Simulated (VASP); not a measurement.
Wanted: the native input for a VASP 6.6.1 run.

```yaml
Task: single point
Functional: PBE
Potentials_or_basis: VASP PAW PBE potentials, release 64 (Nb_sv, P)
Cutoff: 520 eV
k_mesh: 6 × 6 × 6
Occupations: gaussian, width 0.1 eV
Spin: no spin polarisation
Dipole_correction: no
Further_INCAR_settings: ALGO = Normal; EDIFF = 1e-06; NBANDS = 30
```

The structure of Nb3P lies in POSCAR:

```
Nb3P
1.0
   -1.9561676945      1.9561676945      4.3696213437
    1.9561676945     -1.9561676945      4.3696213437
    1.9561676945      1.9561676945     -4.3696213437
Nb P
3 1
Direct
    0.5000000000      0.5000000000      0.0000000000
    0.2500000000      0.7500000000      0.5000000000
    0.7500000000      0.2500000000      0.5000000000
    0.0000000000      0.0000000000      0.0000000000
```

The input as run:

INCAR

```
PREC = Accurate
ENCUT = 520
EDIFF = 1E-6
ISMEAR = 0
SIGMA = 0.1
LREAL = F
LASPH = T
NELM = 100
ALGO = Normal
ISIF = 2
LWAVE = F
LCHARG = F
GGA = PE
NBANDS = 30
```

KPOINTS

```
regular mesh
0
Gamma
  6 6 6
```

Potentials or basis: VASP PAW PBE potentials, release 64 (Nb_sv, P).

The run is started by

```bash
$ cat potpaw_PBE.64/Nb_sv/POTCAR potpaw_PBE.64/P/POTCAR > POTCAR
$ mpirun -np 1 vasp_std > vasp.out
```

It gave:

```yaml
Pressure: -2.3 GPa
Band_gap_on_the_k_mesh: zero (band 22 reaches 11.75 eV, above the bottom of band 23 at 11.56 eV)
```

Caveat: the k points lie up to 0.38 Å⁻¹ apart.

It took 63 s on 1 thread of AMD EPYC 9R45 96-Core Processor (Zen 5), with other jobs on the host, peak memory 0.23 GiB.
